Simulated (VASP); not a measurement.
**ZrS2: phonons with PBE+D3(BJ)**

ZrS2:

```xyz
3
Lattice="3.5136 0.0000 0.0000 -1.7568 3.0429 0.0000 0.0000 0.0000 5.3262" Properties=species:S:1:pos:R:3 pbc="T T T"
Zr    0.0000    0.0000    0.0000
S     0.0000    2.0286    1.4862
S     1.7568    1.0143    3.8400
```

```yaml
Program: VASP 6.6.1
Task: phonons
Functional: PBE
Dispersion: D3(BJ)
Potentials_or_basis: VASP PAW PBE potentials, release 64 (Zr_sv, S)
Cutoff: 500 eV
k_mesh: 12 × 12 × 8
Occupations: fermi-dirac, width 0.15 eV
Spin: no spin polarisation
Dipole_correction: no
Further_INCAR_settings: ALGO = Normal; EDIFF = 1e-08; NBANDS = 19; IBRION = 6; POTIM = 0.015; NSW = 1
```

```yaml
Highest_phonon_frequency_at_Γ_LO-TO_splitting_left_out: 361 cm⁻¹
Dispersion_energy_per_atom: -0.423 eV
```

Phonon frequencies in cm⁻¹ (negative: imaginary):
| q point | frequencies |
| --- | --- |
| (0.000, 0.000, 0.000) | 0 0 0 189 189 264 264 355 361 |

Wall time 24 min on 1 thread of Oxide Virtual Turin-like Processor, on a shared host, peak memory 0.87 GiB.

Caveat: the cell stands under pressure or tension, which shifts response properties.
